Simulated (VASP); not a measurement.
# Ga3W2F (P4/mmm) in VASP: further runs, part 2 of 2

VASP 6.6.1.

## (3) Single point, PBE, collinear spin

INCAR

```
SYSTEM = Ga3W2F
PREC = Accurate
ENCUT = 600
EDIFF = 1E-6
ISMEAR = 0
SIGMA = 0.1
LREAL = .FALSE.
LASPH = .TRUE.
NELM = 200
ALGO = Normal
ISIF = 2
LWAVE = .FALSE.
LCHARG = .TRUE.
ISPIN = 2
MAGMOM = 0 0 0.01 0.29 0.29 0.09
LORBIT = 11
LMAXMIX = 4
GGA = PE
LELF = .TRUE.
LVHAR = .TRUE.
NBANDS = 50
GGA_COMPAT = .FALSE.
```

KPOINTS

```
Automatic mesh
0
G
  4 4 4
  0 0 0
```

POSCAR

```
Ga3W2F
1.0
    3.9093282400      0.0000000000      0.0000000000
    0.0000000000      3.9093282400      0.0000000000
    0.0000000000      0.0000000000      6.4224243200
Ga W F
3 2 1
Direct
    0.5000000000      0.0000000000      0.0000000000
    0.0000000000      0.5000000000      0.0000000000
    0.5000000000      0.5000000000      0.0000000000
    0.5000000000      0.5000000000      0.6586967500
    0.5000000000      0.5000000000      0.3413032500
    0.0000000000      0.0000000000      0.5000000000
```

Potentials or basis: VASP PAW PBE potentials, release 64 (Ga_d, W_sv, F).

Command:

```sh
cat potpaw_PBE.64/Ga_d/POTCAR potpaw_PBE.64/W_sv/POTCAR potpaw_PBE.64/F/POTCAR > POTCAR
mpirun -np 1 vasp_std > vasp.out
```

OUTCAR:

```text
SYSTEM = Ga3W2F
   PREC = Accurate
   ENCUT = 600
   EDIFF = 1E-6
   ISMEAR = 0
   LREAL = .FALSE.
   LASPH = .TRUE.
   NELM = 200
   ISIF = 2
   ISPIN = 2
   LORBIT = 11
   GGA = PE

 ion  position               nearest neighbor table
   1  0.500  0.000  0.000-   3 1.95   3 1.95   2 2.76   2 2.76   2 2.76   2 2.76   4 2.94   5 2.94
                             4 2.94   5 2.94
   2  0.000  0.500  0.000-   3 1.95   3 1.95   1 2.76   1 2.76   1 2.76   1 2.76   4 2.94   4 2.94
                             5 2.94   5 2.94
   3  0.500  0.500  0.000-   1 1.95   2 1.95   1 1.95   2 1.95   4 2.19   5 2.19
   4  0.500  0.500  0.659-   5 2.04   3 2.19   1 2.94   2 2.94   1 2.94   2 2.94
   5  0.500  0.500  0.341-   4 2.04   3 2.19   1 2.94   2 2.94   1 2.94   2 2.94
   6  0.000  0.000  0.500-

  LATTYP: Found a simple tetragonal cell.
 ALAT       =     3.9093282400
 C/A-ratio  =     1.6428460149

  Lattice vectors:

 A1 = (   3.9093282400,   0.0000000000,   0.0000000000)
 A2 = (   0.0000000000,   3.9093282400,   0.0000000000)
 A3 = (   0.0000000000,   0.0000000000,   6.4224243200)

Analysis of symmetry for initial positions (statically):
[... 2080 lines left out ...]
  Total       32.9382174     32.9382174     42.4124631      0.0000000      0.0000000      0.0000000
  in kB      537.6596007    537.6596007    692.3103253      0.0000000      0.0000000      0.0000000
  external PRESSURE =     589.2098423 kB  Pullay stress =       0.0000000 kB

 VOLUME and BASIS-vectors are now :
 -----------------------------------------------------------------------------
  energy-cutoff  :      600.00
  volume of cell :       98.15
      direct lattice vectors                 reciprocal lattice vectors
     3.909328240  0.000000000  0.000000000     0.255798423  0.000000000  0.000000000
     0.000000000  3.909328240  0.000000000     0.000000000  0.255798423  0.000000000
     0.000000000  0.000000000  6.422424320     0.000000000  0.000000000  0.155704443

 POSITION                                       TOTAL-FORCE (eV/Angst)
 -----------------------------------------------------------------------------------
      1.95466      0.00000      0.00000         0.000000      0.000000      0.000000
      0.00000      1.95466      0.00000         0.000000      0.000000      0.000000
      1.95466      1.95466      0.00000         0.000000      0.000000      0.000000
      1.95466      1.95466      4.23043         0.000000      0.000000      0.329998
      1.95466      1.95466      2.19199        -0.000000     -0.000000     -0.329998
      0.00000      0.00000      3.21121         0.000000      0.000000      0.000000
 -----------------------------------------------------------------------------------
    total drift:                                0.000000     -0.000000     -0.000000

  FREE ENERGIE OF THE ION-ELECTRON SYSTEM (eV)
  ---------------------------------------------------
  free  energy   TOTEN  =       -19.4291198181 eV

  energy  without entropy=      -19.4070152655  energy(sigma->0) =      -19.41806754

 total charge

# of ion       s       p       d       tot
------------------------------------------
    1        1.004   1.131  10.073  12.208
    2        1.004   1.131  10.073  12.208
    3        1.141   1.882  10.306  13.328
    4        2.318   6.173   3.918  12.409
    5        2.318   6.173   3.918  12.409
    6        1.755   4.215   0.000   5.970
--------------------------------------------------
tot          9.539  20.705  38.289  68.533

 magnetization (x)

# of ion       s       p       d       tot
------------------------------------------
    1       -0.006   0.008   0.006   0.008
    2       -0.006   0.008   0.006   0.008
    3        0.001   0.013   0.004   0.019
    4        0.022   0.009   0.447   0.478
    5        0.022   0.009   0.447   0.478
    6        0.002   0.074   0.000   0.075
--------------------------------------------------
tot          0.036   0.121   0.910   1.067
```

stdout:

```text
POSCAR found type information on POSCAR GaW F
 POSCAR found :  3 types and       6 ions
 scaLAPACK will be used
 LDA part: xc-table for (Slater+PW92), standard interpolation
 POSCAR, INCAR and KPOINTS ok, starting setup
 FFT: planning ... GRIDC
 FFT: planning ... GRID_SOFT
 FFT: planning ... GRID
 WAVECAR not read
 entering main loop
```

It took 5.1 min on 1 thread of Oxide Virtual Turin-like, shared host; peak memory 0.33 GiB.

What came out:

| Property | Result |
| --- | --- |
| Free energy | -19.4291 eV |
| Pressure | 58.9 GPa |
| Largest force | 0.330 eV/Å |
| Net moment | 1.34 μB per cell |
| Site moments | Ga +0.01, +0.02 (each value once); W +0.48; F +0.07 μB |
| Valence electrons inside the program's atomic spheres | Ga 12.21, 13.33 (each value once); W 12.41; F 5.97 |

Forces in eV/Å, atoms in the order of the input:
```
Ga   0.000  0.000  0.000
Ga   0.000  0.000  0.000
Ga   0.000  0.000  0.000
W    0.000  0.000  0.330
W    0.000  0.000 -0.330
F    0.000  0.000  0.000
```

Levels at points of the mesh, in eV from the Fermi level:
Spin up:
| k point | band 36 | band 37 | band 38 | band 39 | band 40 | band 41 |
| --- | --- | --- | --- | --- | --- | --- |
| (0.00, 0.00, 0.00) | -1.30 | -1.09 | -0.60 | 0.07 | 0.40 | 1.08 |
| (0.50, 0.00, 0.00) | -0.84 | -0.42 | -0.20 | 0.53 | 0.96 | 1.84 |
| (0.50, 0.50, 0.00) | -1.59 | -1.32 | -0.71 | -0.01 | 0.43 | 1.24 |
| (0.00, 0.00, 0.50) | -2.67 | -0.59 | -0.54 | 1.05 | 1.27 | 1.66 |
| (0.50, 0.00, 0.50) | -0.88 | -0.12 | -0.08 | -0.01 | 1.89 | 2.09 |
| (0.50, 0.50, 0.50) | -0.18 | 0.05 | 0.81 | 0.81 | 1.24 | 1.49 |
Spin down:
```tsv
k point	band 33	band 34	band 35	band 36	band 37	band 38	band 39	band 40
(0.00, 0.00, 0.00)	-3.20	-1.62	-1.11	-1.11	-0.78	0.10	0.23	0.73
(0.50, 0.00, 0.00)	-2.53	-1.73	-0.76	-0.52	0.08	0.12	1.22	1.32
(0.50, 0.50, 0.00)	-1.62	-1.59	-1.59	-1.50	-1.01	-0.13	0.40	0.98
(0.00, 0.00, 0.50)	-2.55	-2.54	-2.54	-2.40	-0.32	0.11	1.42	1.77
(0.50, 0.00, 0.50)	-2.87	-1.67	-1.29	-0.72	0.38	0.40	0.50	2.21
(0.50, 0.50, 0.50)	-3.37	-3.19	-1.04	0.32	0.46	0.98	0.98	1.88
```

Caveat: the k points lie up to 0.40 Å⁻¹ apart; atoms lie so close that the PAW spheres overlap strongly, which falsifies energies and pressures; a moment this small can come from the mesh or the smearing; spin-orbit coupling is left out, which moves the levels of the heavy elements.
